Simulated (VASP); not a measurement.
Input of a VASP 6.6.1 run:

INCAR

```
PREC = Accurate
ENCUT = 500
EDIFF = 1E-6
ISMEAR = 0
SIGMA = 0.05
LREAL = False
LASPH = True
NELM = 200
ALGO = Normal
ISIF = 2
LWAVE = False
LCHARG = False
GGA = PS
NBANDS = 21
GGA_COMPAT = False
LMAXMIX = 6
```

The input KPOINTS:

```
regular mesh
0
Gamma
  4 4 4
```

The input POSCAR:

```
AcSb3
1.0
    5.1119714668      0.0000000000      0.0000000000
    0.0000000000      5.1119714668      0.0000000000
    0.0000000000      0.0000000000      5.1119714668
Ac Sb
1 3
Direct
    0.0000000000      0.0000000000      0.0000000000
    0.0000000000      0.5000000000      0.5000000000
    0.5000000000      0.5000000000      0.0000000000
    0.5000000000      0.0000000000      0.5000000000
```

Potentials or basis: VASP PAW PBE potentials, release 64 (Ac, Sb).

Run with:

```sh
$ cat potpaw_PBE.64/Ac/POTCAR potpaw_PBE.64/Sb/POTCAR > POTCAR
$ mpirun -np 1 vasp_std > vasp.out
```

(1) Predict the pressure.

(2) What does it give for the band gap on the k mesh?

## Answers

(1) -7.1 GPa.

(2) zero (bands 13 and 14 overlap by 2.92 eV).

Caveat: the cell stands under tension; the PAW data sets were made with another functional, which shifts forces and pressure a little; spin-orbit coupling is left out, which moves the levels of the heavy elements.

Time and hardware: the PBEsol single point behind this (4 atoms in its input) took 60 s (wall time) on one MPI rank of Intel Xeon 8259CL. The host was shared with other jobs.
